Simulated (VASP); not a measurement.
# Nb in VASP: a series of runs

Nb is run at these levels: LDA; tasks: electric field gradients.

All numbers are computed with VASP 6.6.1; they aren't measurements. Logs are shortened: lines on timing, memory, paths and dates and some standing lists are left out, and cuts for length are marked.

## Step 1: The cell of the first run

The structure is tetragonal, space group I4/mmm (No. 139). The conventional cell has a = 2.961 Å, b = 2.961 Å, c = 4.230 Å, α = 90.00°, β = 90.00°, γ = 90.00°. Within 3.9 Å of Nb (site symmetry 4/mmm) lie 12 Nb at 2.96 to 2.98 Å.

This isn't the form of Nb at room conditions, which is bcc.

## Step 2: Electric field gradients, LDA (equal xx and yy strain of -1 %)

INCAR

```
SYSTEM = Nb
PREC = Accurate
ENCUT = 400
EDIFF = 1E-8
ISMEAR = -1
SIGMA = 0.03
LREAL = .False.
LASPH = .True.
NELM = 120
ALGO = Normal
ISIF = 2
LWAVE = .False.
LCHARG = .False.
LEFG = .True.
NBANDS = 12
GGA_COMPAT = .False.
```

KPOINTS

```
Automatic mesh
0
Gamma
  13 13 13
  0 0 0
```

POSCAR

```
Nb
1.0
    0.0000000000      2.0938500000      2.1150000000
    2.0938500000      0.0000000000      2.1150000000
    2.0938500000      2.0938500000      0.0000000000
Nb
1
Direct
    0.0000000000      0.0000000000      0.0000000000
```

Potentials or basis: VASP PAW LDA potentials, release 64 (Nb_sv).

Run with:

```
> cat potpaw_LDA.64/Nb_sv/POTCAR > POTCAR
> mpirun -np 1 vasp_std > vasp.out
```

OUTCAR:

```text
SYSTEM = Nb
   PREC = Accurate
   ENCUT = 400
   EDIFF = 1E-8
   ISMEAR = -1
   LREAL = .False.
   LASPH = .True.
   NELM = 120
   ISIF = 2

 ion  position               nearest neighbor table
   1  0.000  0.000  0.000-

  LATTYP: Found a body centered tetragonal cell.
 ALAT       =     2.9611510676
 C/A-ratio  =     1.4284985479

  Lattice vectors:

 A1 = (  -2.0938500000,   0.0000000000,   2.1150000000)
 A2 = (   2.0938500000,   0.0000000000,   2.1150000000)
 A3 = (   0.0000000000,   2.0938500000,  -2.1150000000)

Analysis of symmetry for initial positions (statically):
=====================================================================
 Subroutine PRICEL returns:
 Original cell was already a primitive cell.

 Routine SETGRP: Setting up the symmetry group for a
 body centered tetragonal supercell.

 Subroutine GETGRP returns: Found 16 space group operations
 (whereof 16 operations were pure point group operations)
 out of a pool of 16 trial point group operations.

The static configuration has the point symmetry D_4h.

Analysis of symmetry for dynamics (positions and initial velocities):
=====================================================================
 Subroutine PRICEL returns:
 Original cell was already a primitive cell.

 Routine SETGRP: Setting up the symmetry group for a
 body centered tetragonal supercell.

 Subroutine GETGRP returns: Found 16 space group operations
 (whereof 16 operations were pure point group operations)
 out of a pool of 16 trial point group operations.

The dynamic configuration has the point symmetry D_4h.

 Subroutine INISYM returns: Found 16 space group operations
 (whereof 16 operations are pure point group operations),
 and found     1 'primitive' translations

----------------------------------------------------------------------------------------

                                     Primitive cell

  volume of cell :      18.5452

  direct lattice vectors                    reciprocal lattice vectors
     0.000000000  2.093850000  2.115000000    -0.238794565  0.238794565  0.236406619
     2.093850000  0.000000000  2.115000000     0.238794565 -0.238794565  0.236406619
[... 126 lines left out ...]
  free energy    TOTEN  =       -10.86665118 eV

  energy without entropy =      -10.86166948  energy(sigma->0) =      -10.86416033

 E-fermi :  10.9168     XC(G=0): -12.5690

 val. band max:       10.9121972169   @ k =   0.3846   0.0769   0.0000
 cond. band min:      10.9181698611   @ k =   0.3846  -0.0000   0.0000
 fundamental gap:      0.0059726442
 Fermi energy:        10.9167834747

 k-point     1 :       0.0000    0.0000    0.0000
  band No.  band energies     occupation
      1     -43.5274      2.00000
      2     -19.0529      2.00000
      3     -19.0521      2.00000
      4     -19.0521      2.00000
      5       4.7305      2.00000
      6      10.9367      0.68014
      7      11.0558      0.01922
      8      11.0558      0.01922
      9      13.5514      0.00000
     10      13.7102      0.00000
     11      22.8297      0.00000
     12      27.3905      0.00000
[... 331 lines left out ...]
 k-point    24 :       0.4615    0.1538    0.0000
  band No.  band energies     occupation
      1     -43.3154      2.00000
      2     -20.1449      2.00000
      3     -19.3628      2.00000
      4     -19.2708      2.00000
      5       7.7093      2.00000
      6       9.8790      2.00000
      7      10.9108      1.10000
      8      11.7139      0.00000
      9      15.7111      0.00000
     10      16.1784      0.00000
     11      21.8295      0.00000
     12      24.5236      0.00000

 [... further k-points ...]

------------------------ aborting loop because EDIFF is reached ----------------------------------------

  FORCE on cell =-STRESS in cart. coord.  units (eV):
  Direction    XX          YY          ZZ          XY          YZ          ZX
  --------------------------------------------------------------------------------------
  -------------------------------------------------------------------------------------
  Total       -1.0399250     -1.0399250     -0.6857948      0.0000000      0.0000000      0.0000000
  in kB      -89.8423461    -89.8423461    -59.2479452      0.0000000      0.0000000      0.0000000
  external PRESSURE =     -79.6442124 kB  Pullay stress =       0.0000000 kB

 VOLUME and BASIS-vectors are now :
 -----------------------------------------------------------------------------
  energy-cutoff  :      400.00
  volume of cell :       18.55
      direct lattice vectors                 reciprocal lattice vectors
     0.000000000  2.093850000  2.115000000    -0.238794565  0.238794565  0.236406619
     2.093850000  0.000000000  2.115000000     0.238794565 -0.238794565  0.236406619
     2.093850000  2.093850000  0.000000000     0.238794565  0.238794565 -0.236406619

 POSITION                                       TOTAL-FORCE (eV/Angst)
 -----------------------------------------------------------------------------------
      0.00000      0.00000      0.00000        -0.000000      0.000000      0.000000
 -----------------------------------------------------------------------------------
    total drift:                                0.000000      0.000000      0.000000

  FREE ENERGIE OF THE ION-ELECTRON SYSTEM (eV)
  ---------------------------------------------------
  free  energy   TOTEN  =       -10.8666511785 eV

  energy  without entropy=      -10.8616694774  energy(sigma->0) =      -10.86416033

 Electric field gradients (V/A^2)
---------------------------------------------------------------------
 ion       V_xx      V_yy      V_zz      V_xy      V_xz      V_yz
---------------------------------------------------------------------
   1       4.392     4.392    -8.784     0.000     0.000     0.000
---------------------------------------------------------------------

 Electric field gradients after diagonalization (V/A^2)
 (convention: |V_zz| > |V_xx| > |V_yy|)
----------------------------------------------------------------------
 ion       V_xx      V_yy      V_zz     asymmetry (V_yy - V_xx)/ V_zz
----------------------------------------------------------------------
   1       4.392     4.392    -8.784       0.000
----------------------------------------------------------------------

           NMR quadrupolar parameters

 Cq : quadrupolar parameter    Cq=e*Q*V_zz/h
 eta: asymmetry parameters     (V_yy - V_xx)/ V_zz
 Q  : nuclear electric quadrupole moment in mb (millibarn)
----------------------------------------------------------------------
 ion       Cq(MHz)       eta       Q (mb)
----------------------------------------------------------------------
   1      -0.021       0.000       1.000
----------------------------------------------------------------------
```

OSZICAR:

```text
N       E                     dE             d eps       ncg     rms          rms(c)
DAV:   1     0.980766988839E+02    0.98077E+02   -0.62618E+03  4752   0.887E+02
DAV:   2    -0.739686817561E+01   -0.10547E+03   -0.10173E+03  5384   0.350E+02
DAV:   3    -0.111642721305E+02   -0.37674E+01   -0.36126E+01  6908   0.574E+01
DAV:   4    -0.113711379015E+02   -0.20687E+00   -0.20584E+00  6528   0.126E+01
DAV:   5    -0.113798174308E+02   -0.86795E-02   -0.86736E-02  7092   0.209E+00    0.698E+00
DAV:   6    -0.109268023491E+02    0.45302E+00   -0.67124E-01  7580   0.984E+00    0.244E+00
DAV:   7    -0.108654140830E+02    0.61388E-01   -0.18758E-01  7776   0.498E+00    0.892E-01
DAV:   8    -0.108666057086E+02   -0.11916E-02   -0.10487E-02  5848   0.132E+00    0.519E-02
DAV:   9    -0.108666464933E+02   -0.40785E-04   -0.56019E-04  7952   0.246E-01    0.216E-02
DAV:  10    -0.108666516408E+02   -0.51475E-05   -0.80818E-06  5932   0.307E-02    0.114E-02
DAV:  11    -0.108666512120E+02    0.42878E-06   -0.42046E-06  6796   0.288E-02    0.212E-03
DAV:  12    -0.108666511797E+02    0.32325E-07   -0.17972E-07  6820   0.433E-03    0.428E-04
DAV:  13    -0.108666511785E+02    0.11944E-08   -0.59716E-09  4492   0.123E-03
   1 F= -.10866651E+02 E0= -.10864160E+02  d E =-.498170E-02
```

stdout:

```text
POSCAR found type information on POSCAR Nb
 POSCAR found :  1 types and       1 ions
 scaLAPACK will be used
 LDA part: xc-table for (Slater(with rela. corr.)+CA(PZ))
 , standard interpolation
 POSCAR, INCAR and KPOINTS ok, starting setup
 FFT: planning ... GRIDC
 FFT: planning ... GRID_SOFT
 FFT: planning ... GRID
 WAVECAR not read
 entering main loop
ion   1
```

Wall time 36 s (1 thread of Intel Xeon 8481C, shared host); peak memory 0.14 GiB.

What came out:

```yaml
Free_energy: -10.8667 eV
Pressure: -8.0 GPa
Band_gap_on_the_k_mesh: zero (an odd number of electrons rules out a gap without spin polarisation)
Largest_electric_field_gradient_by_atom: Nb -8.8 V/Å²
```

Electric field gradients, principal values (V/Å²):
| atom | least | middle | greatest (by size) |
| --- | --- | --- | --- |
| 1 Nb | 4.392 | 4.392 | -8.784 |

Caveat: the cell differs from its parent crystal (equal xx and yy strain of -1 %); the cell stands under tension; without QUAD_EFG the Cq values of the log hold for a quadrupole moment of 1 mb, not for the nuclei.

## Step 3: Electric field gradients, LDA (equal xy, yz and zx shear strains of -2 %)

INCAR

```
SYSTEM = Nb
PREC     = Accurate       ! precision mode
ENCUT    = 400            ! plane-wave cutoff, eV
EDIFF    = 1E-8           ! SCF threshold, eV
ISMEAR   = -1             ! smearing method
SIGMA    = 0.03           ! smearing width, eV
LREAL    = .False.        ! projectors in reciprocal space
LASPH    = .True.         ! aspherical terms in the spheres
NELM     = 120            ! most SCF steps
ALGO     = Normal         ! electronic algorithm
ISIF     = 2              ! what is computed and relaxed
LWAVE    = .False.        ! write WAVECAR
LCHARG   = .False.        ! write CHGCAR
LEFG     = .True.       
NBANDS   = 12             ! bands
GGA_COMPAT= .False.
```

KPOINTS is that of step 2.

POSCAR

```
Nb
1.0
   -0.0423000000      2.0938500000      2.0938500000
    2.0938500000     -0.0423000000      2.0938500000
    2.0938500000      2.0938500000     -0.0423000000
Nb
1
Direct
    0.0000000000      0.0000000000      0.0000000000
```

Potentials or basis: VASP PAW LDA potentials, release 64 (Nb_sv).

Run with:

```
> cat potpaw_LDA.64/Nb_sv/POTCAR > POTCAR
> mpirun -np 1 vasp_std > vasp.out
```

OUTCAR:

```text
SYSTEM = Nb
   PREC = Accurate
   ENCUT = 400
   EDIFF = 1E-8
   ISMEAR = -1
   LREAL = .False.
   LASPH = .True.
   NELM = 120
   ISIF = 2

 ion  position               nearest neighbor table
   1  0.000  0.000  0.000-

  LATTYP: Found a trigonal (rhomboedric) cell.
 ALAT       =     2.9614531796
 COS(alpha) =     0.4797000918

  Lattice vectors:

 A1 = (  -0.0423000000,   2.0938500000,   2.0938500000)
 A2 = (   2.0938500000,  -0.0423000000,   2.0938500000)
 A3 = (   2.0938500000,   2.0938500000,  -0.0423000000)

Analysis of symmetry for initial positions (statically):
=====================================================================
 Subroutine PRICEL returns:
 Original cell was already a primitive cell.

 Routine SETGRP: Setting up the symmetry group for a
 trigonal (rhombohedral) supercell.

 Subroutine GETGRP returns: Found 12 space group operations
 (whereof 12 operations were pure point group operations)
 out of a pool of 12 trial point group operations.

The static configuration has the point symmetry D_3d.

Analysis of symmetry for dynamics (positions and initial velocities):
=====================================================================
 Subroutine PRICEL returns:
 Original cell was already a primitive cell.

 Routine SETGRP: Setting up the symmetry group for a
 trigonal (rhombohedral) supercell.

 Subroutine GETGRP returns: Found 12 space group operations
 (whereof 12 operations were pure point group operations)
 out of a pool of 12 trial point group operations.

The dynamic configuration has the point symmetry D_3d.

[... 160 lines left out ...]
      9      13.3146      0.00000
     10      13.3146      0.00000
     11      22.5276      0.00000
     12      26.9773      0.00000
[... 331 lines left out ...]
 k-point    24 :       0.4615    0.1538    0.0000
  band No.  band energies     occupation
      1     -43.6245      2.00000
      2     -20.4167      2.00000
      3     -19.6627      2.00000
      4     -19.5614      2.00000
      5       7.4850      2.00000
      6       9.6054      2.00000
      7      10.5699      1.71105
      8      11.5280      0.00000
      9      15.3228      0.00000
     10      15.7641      0.00000
     11      21.2390      0.00000
     12      24.1892      0.00000

 [... further k-points ...]

------------------------ aborting loop because EDIFF is reached ----------------------------------------

  FORCE on cell =-STRESS in cart. coord.  units (eV):
  Direction    XX          YY          ZZ          XY          YZ          ZX
  --------------------------------------------------------------------------------------
  -------------------------------------------------------------------------------------
  Total       -1.3120536     -1.3120536     -1.3120536     -0.0981193     -0.0981193     -0.0981193
  in kB     -111.1302366   -111.1302366   -111.1302366     -8.3106536     -8.3106536     -8.3106536
  external PRESSURE =    -111.1302366 kB  Pullay stress =       0.0000000 kB

 VOLUME and BASIS-vectors are now :
 -----------------------------------------------------------------------------
  energy-cutoff  :      400.00
  volume of cell :       18.92
      direct lattice vectors                 reciprocal lattice vectors
    -0.042300000  2.093850000  2.093850000    -0.231677532  0.236454388  0.236454388
     2.093850000 -0.042300000  2.093850000     0.236454388 -0.231677532  0.236454388
     2.093850000  2.093850000 -0.042300000     0.236454388  0.236454388 -0.231677532

 POSITION                                       TOTAL-FORCE (eV/Angst)
 -----------------------------------------------------------------------------------
      0.00000      0.00000      0.00000         0.000000      0.000000     -0.000000
 -----------------------------------------------------------------------------------
    total drift:                                0.000000     -0.000000      0.000000

  FREE ENERGIE OF THE ION-ELECTRON SYSTEM (eV)
  ---------------------------------------------------
  free  energy   TOTEN  =       -10.8485229232 eV

  energy  without entropy=      -10.8431173548  energy(sigma->0) =      -10.84582014

 Electric field gradients (V/A^2)
---------------------------------------------------------------------
 ion       V_xx      V_yy      V_zz      V_xy      V_xz      V_yz
---------------------------------------------------------------------
   1       0.000     0.000     0.000     2.947     2.947     2.947
---------------------------------------------------------------------

 Electric field gradients after diagonalization (V/A^2)
 (convention: |V_zz| > |V_xx| > |V_yy|)
----------------------------------------------------------------------
 ion       V_xx      V_yy      V_zz     asymmetry (V_yy - V_xx)/ V_zz
----------------------------------------------------------------------
   1      -2.947    -2.947     5.894       0.000
----------------------------------------------------------------------

           NMR quadrupolar parameters

 Cq : quadrupolar parameter    Cq=e*Q*V_zz/h
 eta: asymmetry parameters     (V_yy - V_xx)/ V_zz
 Q  : nuclear electric quadrupole moment in mb (millibarn)
----------------------------------------------------------------------
 ion       Cq(MHz)       eta       Q (mb)
----------------------------------------------------------------------
   1       0.014       0.000       1.000
----------------------------------------------------------------------
```

stdout:

```text
POSCAR found type information on POSCAR Nb
 POSCAR found :  1 types and       1 ions
 scaLAPACK will be used
 LDA part: xc-table for (Slater(with rela. corr.)+CA(PZ))
 , standard interpolation
 POSCAR, INCAR and KPOINTS ok, starting setup
 FFT: planning ... GRIDC
 FFT: planning ... GRID_SOFT
 FFT: planning ... GRID
 WAVECAR not read
 entering main loop
ion   1
```

It took 52 s on 1 thread of Intel Xeon (Emerald Rapids), shared host; peak memory 0.14 GiB.

What came out:

```
Free energy                             : -10.8485 eV
Pressure                                : -11.1 GPa
Band gap on the k mesh                  : zero (an odd number of electrons rules out a gap without spin polarisation)
Largest electric field gradient by atom : Nb +5.9 V/Å²
```

Levels at points of the mesh, in eV from the Fermi level:
```tsv
k point	band 2	band 3	band 4	band 5	band 6	band 7	band 8	band 9	band 10	band 11
(0.00, 0.00, 0.00)	-30.03	-30.03	-29.95	-6.12	-0.03	-0.03	0.44	2.69	2.69	11.90
```

Electric field gradients, principal values (V/Å²):
```csv
atom,least,middle,greatest (by size)
1 Nb,-2.947,-2.947,5.894
```

Caveat: the cell differs from its parent crystal (equal xy, yz and zx shear strains of -2 %); the cell stands under tension; without QUAD_EFG the Cq values of the log hold for a quadrupole moment of 1 mb, not for the nuclei.

[end of part 1 of 2]
